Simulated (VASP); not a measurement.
# Ti (P6_3/mmc) in VASP: single point with r2SCAN

Aim: the single point of Ti with r2SCAN.

Program: VASP 6.6.1. These are calculated values, not measurements. Logs are shortened: lines on timing, memory, paths and dates and some standing lists are left out, and cuts for length are marked.

### 1 The cell of the first run

The structure is hexagonal, space group P6_3/mmc (No. 194). The conventional cell has a = 2.950 Å, b = 2.950 Å, c = 4.686 Å, α = 90.00°, β = 90.00°, γ = 120.00°. Within 3.8 Å of Ti (site symmetry -6m2) lie 12 Ti at 2.90 to 2.95 Å.

### 2 Single point, r2SCAN

POSCAR reads:

```
Ti
1.0
    2.9499978604      0.0000000000      0.0000000000
   -1.4749989302      2.5547730882      0.0000000000
    0.0000000000      0.0000000000      4.6860000000
Ti
2
Direct
    0.3333333333      0.6666666667      0.2500000000
    0.6666666667      0.3333333333      0.7500000000
```

INCAR.step1 reads:

```
PREC = Accurate
ENCUT = 520
ISMEAR = 0
SIGMA = 0.15
LREAL = F
LASPH = T
NELM = 60
NBANDS = 19
GGA = PE
ALGO = Normal
EDIFF = 1E-4
LWAVE = T
LCHARG = F
```

INCAR.step2 reads:

```
PREC = Accurate
ENCUT = 520
EDIFF = 1E-6
ISMEAR = 0
SIGMA = 0.15
LREAL = F
LASPH = T
NELM = 60
ALGO = Normal
ISIF = 2
LWAVE = F
LCHARG = F
METAGGA = R2SCAN
LMIXTAU = T
NBANDS = 19
ISTART = 1
```

KPOINTS reads:

```
regular mesh
0
Gamma
  24 24 12
```

Potentials or basis: VASP PAW PBE potentials, release 64 (Ti_sv).

On the command line:

```console
> cat potpaw_PBE.64/Ti_sv/POTCAR > POTCAR
> cp INCAR.step1 INCAR
> mpirun -np 1 vasp_std > vasp.out
> cp INCAR.step2 INCAR
> mpirun -np 1 vasp_std > vasp.out
```

OUTCAR:

```text
PREC = Accurate
   ENCUT = 520
   EDIFF = 1E-6
   ISMEAR = 0
   LREAL = F
   LASPH = T
   NELM = 60
   ISIF = 2
   METAGGA = R2SCAN
   ISTART = 1

 ion  position               nearest neighbor table
   1  0.333  0.667  0.250-   2 2.90   2 2.90   2 2.90   2 2.90   2 2.90   2 2.90
   2  0.667  0.333  0.750-   1 2.90   1 2.90   1 2.90   1 2.90   1 2.90   1 2.90

  LATTYP: Found a hexagonal cell.
 ALAT       =     2.9499978604
 C/A-ratio  =     1.5884757284

  Lattice vectors:

 A1 = (   2.9499978604,   0.0000000000,   0.0000000000)
 A2 = (  -1.4749989302,   2.5547730882,   0.0000000000)
 A3 = (   0.0000000000,   0.0000000000,   4.6860000000)

Analysis of symmetry for initial positions (statically):
=====================================================================
 Subroutine PRICEL returns:
 Original cell was already a primitive cell.

 Routine SETGRP: Setting up the symmetry group for a
 hexagonal supercell.

 Subroutine GETGRP returns: Found 24 space group operations
 (whereof 12 operations were pure point group operations)
 out of a pool of 24 trial point group operations.

The static configuration has the point symmetry D_3d.
 The point group associated with its full space group is D_6h.

Analysis of symmetry for dynamics (positions and initial velocities):
=====================================================================
 Subroutine PRICEL returns:
 Original cell was already a primitive cell.

 Routine SETGRP: Setting up the symmetry group for a
 hexagonal supercell.

 Subroutine GETGRP returns: Found 24 space group operations
 (whereof 12 operations were pure point group operations)
 out of a pool of 24 trial point group operations.

The dynamic configuration has the point symmetry D_3d.
 The point group associated with its full space group is D_6h.

 Subroutine INISYM returns: Found 24 space group operations
 (whereof 12 operations are pure point group operations),
 and found     1 'primitive' translations

----------------------------------------------------------------------------------------

                                     Primitive cell

  volume of cell :      35.3164

  direct lattice vectors                    reciprocal lattice vectors
     2.949997860  0.000000000  0.000000000     0.338983297  0.195712098  0.000000000
    -1.474998930  2.554773088  0.000000000     0.000000000  0.391424195  0.000000000
     0.000000000  0.000000000  4.686000000     0.000000000  0.000000000  0.213401622

  length of vectors
     2.949997860  2.949997860  4.686000000     0.391424195  0.391424195  0.213401622

  position of ions in fractional coordinates (direct lattice)
     0.333333333  0.666666667  0.250000000
     0.666666667  0.333333333  0.750000000

  ion indices of the primitive-cell ions
   primitive index   ion index
                 1           1
                 2           2

----------------------------------------------------------------------------------------

 KPOINTS: regular mesh

Automatic generation of k-mesh.
 Grid dimensions read from file:
 generate k-points for:   24   24   12

 Generating k-lattice:

  Cartesian coordinates                     Fractional coordinates (reciprocal lattice)
     0.014124304  0.008154671  0.000000000     0.041666667  0.000000000  0.000000000
     0.000000000  0.016309341  0.000000000     0.000000000  0.041666667  0.000000000
     0.000000000  0.000000000  0.017783468     0.000000000  0.000000000  0.083333333

  Length of vectors
     0.016309341  0.016309341  0.017783468

  Shift w.r.t. Gamma in fractional coordinates (k-lattice)
     0.000000000  0.000000000  0.000000000

 Subroutine IBZKPT returns following result:
 ===========================================

 Found    427 irreducible k-points:

 Following reciprocal coordinates:
            Coordinates               Weight
  0.000000  0.000000  0.000000      1.000000
  0.041667  0.000000  0.000000      6.000000
  0.083333  0.000000  0.000000      6.000000
  0.125000  0.000000  0.000000      6.000000
  0.166667  0.000000  0.000000      6.000000
  0.208333  0.000000  0.000000      6.000000
[... 16 lines left out ...]
  0.416667  0.041667  0.000000     12.000000
  0.458333  0.041667  0.000000     12.000000
 [... further k-points ...]
   k-points           NKPTS =    427   k-points in BZ     NKDIM =    427   number of bands    NBANDS=     19
   number of dos      NEDOS =    301   number of ions     NIONS =      2
   total plane-waves  NPLWV =  20736
   dimension x,y,z NGX =    24 NGY =   24 NGZ =   36
   dimension x,y,z NGXF=    48 NGYF=   48 NGZF=   72
   ions per type =               2
   NGX,Y,Z   is equivalent  to a cutoff of  13.53, 13.53, 12.77 a.u.
   NGXF,Y,Z  is equivalent  to a cutoff of  27.05, 27.05, 25.54 a.u.
 SYSTEM =  unknown system
   PREC   = accura    normal or accurate (medium, high low for compatibility)
   ISTART =      1    job   : 0-new  1-cont  2-samecut
   ICHARG =      0    charge: 1-file 2-atom 10-const
   ISPIN  =      1    spin polarized calculation?
   LNONCOLLINEAR =      F non collinear calculations
   LSORBIT =      F    spin-orbit coupling
   LASPH  =      T    aspherical Exc in radial PAW
   ENCUT  =  520.0 eV  38.22 Ry    6.18 a.u.   5.49  5.49  8.71*2*pi/ulx,y,z
   NELM   =     60;   NELMIN=  2; NELMDL=  0     # of ELM steps
   EDIFF  = 0.1E-05   stopping-criterion for ELM
   LREAL  =      F    real-space projection
   EDIFFG = 0.1E-04   stopping-criterion for IOM
   NSW    =      0    number of steps for IOM
   IBRION =     -1    ionic relax: 0-MD 1-quasi-New 2-CG
   NFREE  =      0    steps in history (QN), initial steepest desc. (CG)
   ISIF   =      2    stress and relaxation
   ISYM   =      2    0-nonsym 1-usesym 2-fastsym
   POTIM  = 0.5000    time-step for ionic-motion
   TEBEG  =    0.0;   TEEND  =   0.0 temperature during run
   PSTRESS=    0.0 pullay stress
   NELECT =      24.0000    total number of electrons
   NUPDOWN=      -1.0000    fix difference up-down
   EMIN   =  10.00;   EMAX   =-10.00  energy-range for DOS
   EFERMI =   0.00;   METHOD = LEGACY
   ISMEAR =     0;   SIGMA  =   0.15  broadening in eV -4-tet -1-fermi 0-gaus
   EFERMI_NEDOS =   21; number of points for ismear=-14 and -15
   IALGO  =     38    algorithm
   IMIX   =      4    mixing-type and parameters
     AMIX     =   0.40;   BMIX     =  1.00
     AMIX_MAG =   1.60;   BMIX_MAG =  1.00
  volume/ion in A,a.u.               =      17.66       119.16
  Fermi-wavevector in a.u.,A,eV,Ry     =   1.439306  2.719894 28.185854  2.071602
  Thomas-Fermi vector in A             =   2.558176
   LORBIT       =      0    0 simple, 1 ext, 2 COOP (PROOUT), +10 PAW based schemes
   METAGGA = R2SCAN    functional components
   LHFCALC =     F    Hartree Fock is set to
   AEXX    =    0.0000 exact exchange contribution
   IVDW    =     0    specifies the selected vdW correction
   LEPSILON=     F    determine dielectric tensor
   LRPA    =     F    only Hartree local field effects (RPA)
 non-spin polarized calculation
 Gauss-broadening in eV      SIGMA  =   0.15
  energy-cutoff  :      520.00
  volume of cell :       35.32
 maximum number of plane-waves:       982
 NGX is ok and might be reduce to    24

 number of electron      24.0000001 magnetization

 Free energy of the ion-electron system (eV)
  ---------------------------------------------------
  ext. energy  EPLUGINS =         0.00000000
  ---------------------------------------------------
  free energy    TOTEN  =       -25.90765899 eV

  energy without entropy =      -25.88794801  energy(sigma->0) =      -25.89780350

 E-fermi :   8.2218     XC(G=0): -12.3119

 val. band max:        8.2207576388   @ k =   0.0833   0.0417   0.0000
 cond. band min:       8.2231622286   @ k =   0.2500   0.2500   0.4167
 fundamental gap:      0.0024045898
 Fermi energy:         8.2217554999

 k-point     1 :       0.0000    0.0000    0.0000
  band No.  band energies     occupation
      1     -51.0468      2.00000
      2     -50.9140      2.00000
      3     -26.5851      2.00000
      4     -25.9513      2.00000
      5     -25.9512      2.00000
      6     -25.8908      2.00000
[... 11 lines left out ...]
     18      10.0320      0.00000
     19      11.5421      0.00000

 k-point     2 :       0.0417    0.0000    0.0000
  band No.  band energies     occupation
      1     -51.0451      2.00000
      2     -50.9133      2.00000
      3     -26.5813      2.00000
      4     -25.9591      2.00000
      5     -25.9539      2.00000
      6     -25.8923      2.00000
[... 11 lines left out ...]
     18      10.0027      0.00000
     19      11.5578      0.00000

 k-point     3 :       0.0833    0.0000    0.0000
  band No.  band energies     occupation
      1     -51.0400      2.00000
      2     -50.9112      2.00000
      3     -26.5700      2.00000
      4     -25.9823      2.00000
      5     -25.9616      2.00000
      6     -25.8970      2.00000
[... 11 lines left out ...]
     18       9.9208      0.00000
     19      11.6003      0.00000

 k-point     4 :       0.1250    0.0000    0.0000
  band No.  band energies     occupation
      1     -51.0319      2.00000
      2     -50.9081      2.00000
      3     -26.5516      2.00000
      4     -26.0192      2.00000
      5     -25.9735      2.00000
      6     -25.9251      2.00000
[... 11 lines left out ...]
     18       9.8687      0.00000
     19      11.6583      0.00000

 k-point     5 :       0.1667    0.0000    0.0000
  band No.  band energies     occupation
      1     -51.0213      2.00000
      2     -50.9042      2.00000
      3     -26.5269      2.00000
      4     -26.0677      2.00000
      5     -25.9888      2.00000
      6     -25.9736      2.00000
[... 11 lines left out ...]
     18      10.0709      0.00000
     19      11.7210      0.00000
[... 334 lines left out ...]
      2     -50.8881      2.00000
      3     -26.3650      2.00000
      4     -26.3291      2.00000
      5     -26.2213      2.00000
      6     -26.0686      2.00000
[... 11 lines left out ...]
     18      11.4429      0.00000
     19      11.9084      0.00000

 k-point    22 :       0.3750    0.0417    0.0000
  band No.  band energies     occupation
      1     -50.9457      2.00000
      2     -50.8872      2.00000
      3     -26.3727      2.00000
      4     -26.3292      2.00000
      5     -26.2591      2.00000
      6     -26.0819      2.00000
[... 11 lines left out ...]
     18      11.7862      0.00000
     19      11.9276      0.00000

 k-point    23 :       0.4167    0.0417    0.0000
  band No.  band energies     occupation
      1     -50.9363      2.00000
      2     -50.8874      2.00000
      3     -26.4036      2.00000
      4     -26.2998      2.00000
      5     -26.2856      2.00000
      6     -26.0912      2.00000
[... 11 lines left out ...]
     18      11.9398      0.00000
     19      12.1825      0.00000

 k-point    24 :       0.4583    0.0417    0.0000
  band No.  band energies     occupation
      1     -50.9310      2.00000
      2     -50.8879      2.00000
      3     -26.4195      2.00000
      4     -26.2992      2.00000
      5     -26.2825      2.00000
      6     -26.0960      2.00000
[... 11 lines left out ...]
     18      11.9456      0.00000
     19      12.5865      0.00000

 [... further k-points ...]
[... 5 lines left out ...]
  --------------------------------------------------------------------------------------
  -------------------------------------------------------------------------------------
  Total       -0.3756557     -0.3756557     -0.5099650     -0.0000000     -0.0000000      0.0000000
  in kB      -17.0421440    -17.0421440    -23.1352745     -0.0000000     -0.0000000      0.0000000
  external PRESSURE =     -19.0731875 kB  Pullay stress =       0.0000000 kB

 VOLUME and BASIS-vectors are now :
 -----------------------------------------------------------------------------
  energy-cutoff  :      520.00
  volume of cell :       35.32
      direct lattice vectors                 reciprocal lattice vectors
     2.949997860  0.000000000  0.000000000     0.338983297  0.195712098  0.000000000
    -1.474998930  2.554773088  0.000000000     0.000000000  0.391424195  0.000000000
     0.000000000  0.000000000  4.686000000     0.000000000  0.000000000  0.213401622

 POSITION                                       TOTAL-FORCE (eV/Angst)
 -----------------------------------------------------------------------------------
     -0.00000      1.70318      1.17150        -0.000000      0.000000      0.000000
      1.47500      0.85159      3.51450         0.000000     -0.000000      0.000000
 -----------------------------------------------------------------------------------
    total drift:                               -0.000000      0.000000     -0.000000

  FREE ENERGIE OF THE ION-ELECTRON SYSTEM (eV)
  ---------------------------------------------------
  free  energy   TOTEN  =       -25.9076589942 eV

  energy  without entropy=      -25.8879480134  energy(sigma->0) =      -25.89780350
```

Run time: 11 min. Hardware: 1 thread of Intel Xeon 6975P-C (Granite Rapids), shared host; peak memory 0.34 GiB.

Results:

* Free energy: -25.9077 eV
* Pressure: -1.9 GPa
* Band gap on the k mesh: zero (bands 12 and 13 overlap by 1.27 eV)

Stress tensor (GPa, compression positive):
```
-1.70  0.00  0.00
 0.00 -1.70  0.00
 0.00  0.00 -2.31
```

Caveat: the PAW data sets were made with another functional, which shifts forces and pressure a little.
